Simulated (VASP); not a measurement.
Set up this calculation in VASP 6.6.1, as the native input.

| Property | Result |
| --- | --- |
| Task | single point |
| Functional | LDA |
| Potentials or basis | VASP PAW LDA potentials, release 64 (Sc_sv, Al) |
| Cutoff | 500 eV |
| k mesh | 14 × 14 × 14 |
| Occupations | fermi-dirac, width 0.15 eV |
| Spin | no spin polarisation |
| Dipole correction | no |
| Further INCAR settings | ALGO = Normal; EDIFF = 1e-06; NBANDS = 14 |

The structure of ScAl lies in POSCAR:

```
ScAl
1.0
    3.2526656606      0.0000000000      0.0000000000
    0.0000000000      3.2526656606      0.0000000000
    0.0000000000      0.0000000000      3.2526656606
Sc Al
1 1
Direct
    0.5000000000      0.5000000000      0.5000000000
    0.0000000000      0.0000000000      0.0000000000
```

These files were run (other wordings do the same):

INCAR

```
  PREC = Accurate
  ENCUT = 500
  EDIFF = 1E-6
  ISMEAR = -1
  SIGMA = 0.15
  LREAL = False
  LASPH = True
  NELM = 120
  ALGO = Normal
  ISIF = 2
  LWAVE = False
  LCHARG = False
  NBANDS = 14
  GGA_COMPAT = False
```

KPOINTS

```
regular mesh
0
Gamma
  14 14 14
```

Potentials or basis: VASP PAW LDA potentials, release 64 (Sc_sv, Al).

Launch:

```bash
$ cat potpaw_LDA.64/Sc_sv/POTCAR potpaw_LDA.64/Al/POTCAR > POTCAR
$ mpirun -np 1 vasp_std > vasp.out
```

It gave:

```json
{"Pressure": "5.3 GPa", "Band gap on the k mesh": "zero (bands 7 and 8 overlap by 1.14 eV)"}
```

Caveat: the cell stands under pressure.

It took 29 s on 1 thread of Intel Xeon 8481C (shared host), peak memory 0.17 GiB.
